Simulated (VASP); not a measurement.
Write the native input for VASP 6.6.1 that does the following.

```
Task                   : single point
Functional             : RPBE
Potentials or basis    : VASP PAW PBE potentials, release 64 (Mn_pv)
Cutoff                 : 500 eV
k mesh                 : 10 × 10 × 14
Occupations            : fermi-dirac, width 0.05 eV
Spin                   : collinear spin
Starting moments       : [0.397, -0.116, -0.116] μB
Dipole correction      : no
Further INCAR settings : ALGO = Normal; EDIFF = 1e-06; NBANDS = 30
```

The structure of Mn lies in POSCAR:

```
Mn
1.0
    3.8216155669      0.0000000000      0.0000000000
   -1.9108077834      3.3096161644      0.0000000000
    0.0000000000      0.0000000000      2.4015195647
Mn
3
Direct
    0.0000000000      1.0000000000      0.0000000000
    0.3333333333      0.6666666667      0.5000000000
    0.6666666667      0.3333333333      0.5000000000
```

This isn't the form of Mn at room conditions, which is a 58-atom cubic cell.

The input as run:

INCAR

```
  PREC = Accurate
  ENCUT = 500
  EDIFF = 1E-6
  ISMEAR = -1
  SIGMA = 0.05
  LREAL = False
  LASPH = True
  NELM = 200
  ALGO = Normal
  ISIF = 2
  LWAVE = False
  LCHARG = False
  ISPIN = 2
  MAGMOM = 0.397 -0.116 -0.116
  LORBIT = 11
  LMAXMIX = 4
  GGA = RP
  NBANDS = 30
  GGA_COMPAT = False
```

KPOINTS

```
Automatic mesh
0
Gamma
  10 10 14
```

Potentials or basis: VASP PAW PBE potentials, release 64 (Mn_pv).

Run with:

```bash
$ cat potpaw_PBE.64/Mn_pv/POTCAR > POTCAR
$ mpirun -np 1 vasp_std > vasp.out
```

It gave:

```yaml
Pressure: 25.8 GPa
Net_moment: 0.00 μB per cell
Valence_electrons_inside_the_program's_atomic_spheres: Mn 12.05, 12.17 (each value once)
```

Caveat: the cell stands under pressure; the PAW data sets were made with another functional, which shifts forces and pressure a little.

Run time: 4.7 min on 1 thread of Oxide Virtual Turin-like Processor, on a shared host, peak memory 0.21 GiB.
